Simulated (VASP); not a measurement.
A run of VASP 6.6.1 is set up as follows.

Contents of INCAR:

```
PREC = Accurate
ENCUT = 520
EDIFF = 1E-6
ISMEAR = -1
SIGMA = 0.1
LREAL = False
LASPH = True
NELM = 80
ALGO = Normal
ISIF = 2
LWAVE = False
LCHARG = False
GGA = RE
NBANDS = 17
```

KPOINTS

```
Automatic mesh
0
Gamma
  17 17 17
```

Contents of POSCAR:

```
Ni
1.0
    0.0000000000      2.5365557823      2.5365557823
    2.5365557823      0.0000000000      2.5365557823
    2.5365557823      2.5365557823      0.0000000000
Ni
2
Direct
    0.1250000000      0.1250000000      0.1250000000
    0.8750000000      0.8750000000      0.8750000000
```

Potentials or basis: VASP PAW PBE potentials, release 64 (Ni).

The run is started by

```sh
$ cat potpaw_PBE.64/Ni/POTCAR > POTCAR
$ mpirun -np 1 vasp_std > vasp.out
```

What does it give for the pressure?

3.7 GPa.

What does it give for the band gap on the k mesh?

Zero (band 10 reaches 4.85 eV, above the bottom of band 11 at 4.55 eV).

Caveat: the PAW data sets were made with another functional, which shifts forces and pressure a little; the run has no spin polarisation. Spin polarisation is off, so any magnetic state and its effect on volume and gap are missing.

The revPBE single point behind this (2 atoms in its input) took 59 s of wall time on one MPI rank of Intel Xeon 6975P-C. The host was shared, so the time is rough.
